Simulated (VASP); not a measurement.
SnTe, 4 atoms in the cell. The cell holds a slab with vacuum, 4 atoms: a = 4.456 Å, b = 4.456 Å, c = 15.151 Å, α = 90.00°, β = 90.00°, γ = 90.00°. 

```yaml
Program: VASP 6.6.1
Task: single point
Functional: PBE
Potentials_or_basis: VASP PAW PBE potentials, release 64 (Sn_d, Te)
Cutoff: 400 eV
k_mesh: 4 × 4 × 1
Occupations: fermi-dirac, width 0.1 eV
Spin: no spin polarisation
Dipole_correction: yes
Electric_field_eV/Å: 0.1 eV/Å
Further_INCAR_settings: ALGO = Normal; EDIFF = 1e-06; NBANDS = 28; NELMDL = -8; EFIELD = 0.1
```

Potentials or basis: VASP PAW PBE potentials, release 64 (Sn_d, Te).

Launch:

```sh
$ cat potpaw_PBE.64/Sn_d/POTCAR potpaw_PBE.64/Te/POTCAR > POTCAR
$ mpirun -np 1 vasp_std > vasp.out
```

Hardware: 1 thread of Intel Xeon 8481C, on a shared host.

How long does it take, and how much memory?

It took 67 s on 1 thread of Intel Xeon 8481C, with other jobs on the host, peak memory 0.28 GiB. Counts: scf iterations 23, k points 6.
